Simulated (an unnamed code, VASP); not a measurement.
Two plane-wave programs on CdSe

File INCAR:

```
SYSTEM = CdSe
PREC     = Accurate       ! precision mode
ENCUT    = 450            ! plane-wave cutoff, eV
EDIFF    = 1E-7           ! SCF threshold, eV
ISMEAR   = 0              ! smearing method
SIGMA    = 0.02           ! smearing width, eV
LREAL    = .FALSE.        ! projectors in reciprocal space
LASPH    = .TRUE.         ! aspherical terms in the spheres
NELM     = 120            ! most SCF steps
ALGO     = Normal         ! electronic algorithm
ISIF     = 2              ! what is computed and relaxed
LWAVE    = .FALSE.        ! write WAVECAR
LCHARG   = .FALSE.        ! write CHGCAR
GGA      = PS             ! functional
IBRION   = 2              ! ionic algorithm
NSW      = 60             ! ionic steps
EDIFFG   = -0.002         ! ionic threshold
GGA_COMPAT= .FALSE.      
NELMIN   = 4
```

The input KPOINTS:

```
regular mesh
0
G
  8 8 8
  0 0 0
```

POSCAR

```
CdSe
1.0
    0.0000000000      2.9498409621      3.1690168315
    2.9498409621      0.0000000000      3.1690168315
    2.9498409621      2.9498409621      0.0000000000
Cd Se
1 1
Direct
    0.0000000000      0.0000000000      0.0000000000
    0.2500000000      0.2500000000      0.2500000000
```

Input for the unnamed code:

```yaml
crystal:
  lattice:
    - [0.0, 2.949840961, 3.1690168331]
    - [2.949840961, 0.0, 3.1690168331]
    - [2.949840961, 2.949840961, 0.0]
  atoms:
    - { symbol: Cd, position: [0.0, 0.0, 0.0] }
    - { symbol: Se, position: [0.25, 0.25, 0.25] }
basis:
  ecutwfc: 420
kpoints:
  mp_grid: { grid: [8, 8, 8] }
hamiltonian:
  xc: pbesol
  pseudopotentials: { kind: paw, paw: { folder: soft_1 } }
scf:
  occupations: { method: gaussian, width: 0.02 }
output:
  forces: true
  stress: true
  eigenvalues: true
relax:
  adjacent_minimum: "off"
  f_tol: 0.002
  max_steps: 40
```

Change from the starting cell: strained cell.

Alike in both runs: task relaxation of the atoms; functional PBEsol; k mesh 8 × 8 × 8; occupations gaussian, width 0.02 eV; no spin polarisation.

```csv
,VASP,unnamed code
version,VASP 6.6.1,unnamed code
potentials or method,"VASP PAW PBE potentials, release 64 (Cd, Se)","scalar-relativistic, plane waves, PAW"
plane-wave cutoff (eV),450,420
valence electrons in the cell,18,36
```

```tsv
	VASP	unnamed code	unnamed code less VASP
gap on the k mesh at the Fermi level, each at its own relaxed structure (eV)	0.42	0.42	-0.003
```

VASP's potentials were made for PBE, not for PBEsol, and the unnamed code warns of the same on its side. VASP's potentials hold 18 valence electrons a cell and the unnamed code's 36, so a difference there can come from the potentials and not from the codes. The unnamed code's warnings: stress scf threshold loose.

Noted on VASP's run: the relaxation stopped at its first step, so nothing moved.

How long it took:

|  | unnamed code | VASP |
| --- | --- | --- |
| wall time | 2.5 s | not given |
| run on | 4 threads | 1 core |
| processor | Arm Neoverse V1 | virtual AMD Turin |
| launch command | `dft run input.yaml --threads 4 --pin off --max-ram 10240MiB --backend cpu --events-out ev --progress --plain --runs-dir out` | `mpirun -np 1 vasp_std > vasp.out` |

Each time is that of a single run on a host shared with other jobs, which can slow it. The unnamed code's time covers its whole relaxation. The unnamed code was a development build. These times show the scale of the cost.
